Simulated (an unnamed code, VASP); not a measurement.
AlCd2: VASP beside the unnamed code

```
CELL_PARAMETERS angstrom
2.96767 0.00000 0.00000
-1.48384 2.57008 0.00000
0.00000 0.00000 16.83274
ATOMIC_POSITIONS crystal
Al 0.33333 0.66667 0.25000
Al 0.66667 0.33333 0.75000
Cd 0.33333 0.66667 0.58686
Cd 0.66667 0.33333 0.08686
Cd 0.33333 0.66667 0.91314
Cd 0.66667 0.33333 0.41314
```

Alike in both runs: functional PBE; k mesh 12 × 12 × 4; occupations gaussian, width 0.1 eV; no spin polarisation.

The unnamed code relaxed the structure, and its values are those at the end. VASP's run is a single point on that final structure, the one shown.

|  | VASP | unnamed code |
| --- | --- | --- |
| version | VASP 6.6.1 | unnamed code |
| potentials or method | VASP PAW PBE potentials, release 64 (Al, Cd) | scalar-relativistic, plane waves, PAW |
| plane-wave cutoff (eV) | 520 | 420 |
| valence electrons in the cell | 54 | 86 |

```tsv
	VASP	unnamed code	unnamed code less VASP
gap on the k mesh at the Fermi level (eV)	none	none	-
pressure (GPa)	0.2	0.0	-0.21
```

A gap of «none» marks a metal or a gap that the smearing closes. VASP's potentials hold 54 valence electrons a cell and the unnamed code's 86, so a difference there can come from the potentials and not from the codes.

Time and hardware:

|  | VASP | unnamed code |
| --- | --- | --- |
| wall time | not given | 10 min |
| run on | 1 core | 1 thread |
| processor | AMD EPYC 9R45 (Zen 5) | AMD EPYC 7R43 (Zen 3) |
| launch command | `mpirun -np 1 vasp_std > vasp.out` | `dft run input.yaml --threads 1 --pin off --max-ram 2560MiB --backend cpu --events-out ev --progress --plain --runs-dir out` |

Each run was timed once on a host shared with other jobs, which can slow it. The unnamed code's time covers its whole relaxation, of 18 steps. The unnamed code was a development build. These times show the scale of the cost.
